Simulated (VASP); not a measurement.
A run of VASP 6.6.1:

The input INCAR:

```
  ALGO = Normal
  EDIFF = 1E-6
  ENCUT = 600
  GGA = PS
  GGA_COMPAT = False
  ISIF = 2
  ISMEAR = 0
  LASPH = True
  LCHARG = False
  LREAL = False
  LWAVE = False
  NBANDS = 46
  NELM = 120
  PREC = Accurate
  SIGMA = 0.1
```

Contents of KPOINTS:

```
k-points
0
Gamma
  6 6 2
```

Contents of POSCAR:

```
In3GaN4
1.0
    3.4928801625      0.0000000000      0.0000000000
   -1.7464400812      3.0249229531      0.0000000000
    0.0000000000      0.0000000000     11.3548610000
In Ga N
3 1 4
Direct
    0.0000000000      0.0000000000      0.7495550000
    0.3333333300      0.6666666700      0.0084400000
    0.3333333300      0.6666666700      0.4905240000
    0.0000000000      0.0000000000      0.2467410000
    0.0000000000      0.0000000000      0.0747180000
    0.0000000000      0.0000000000      0.5581000000
    0.3333333300      0.6666666700      0.2964120000
    0.3333333300      0.6666666700      0.8163080000
```

Potentials or basis: VASP PAW PBE potentials, release 64 (In_d, Ga_d, N).

Command:

```sh
$ cat potpaw_PBE.64/In_d/POTCAR potpaw_PBE.64/Ga_d/POTCAR potpaw_PBE.64/N/POTCAR > POTCAR
$ mpirun -np 1 vasp_std > vasp.out
```

Hardware: 1 thread of Oxide Virtual Turin-like Processor (shared host).

Q: Estimate the wall time of this run.

A: Run time: 3.8 min on 1 thread of Oxide Virtual Turin-like Processor, on a shared host, peak memory 0.26 GiB. Counts: scf iterations 15, k points 14.
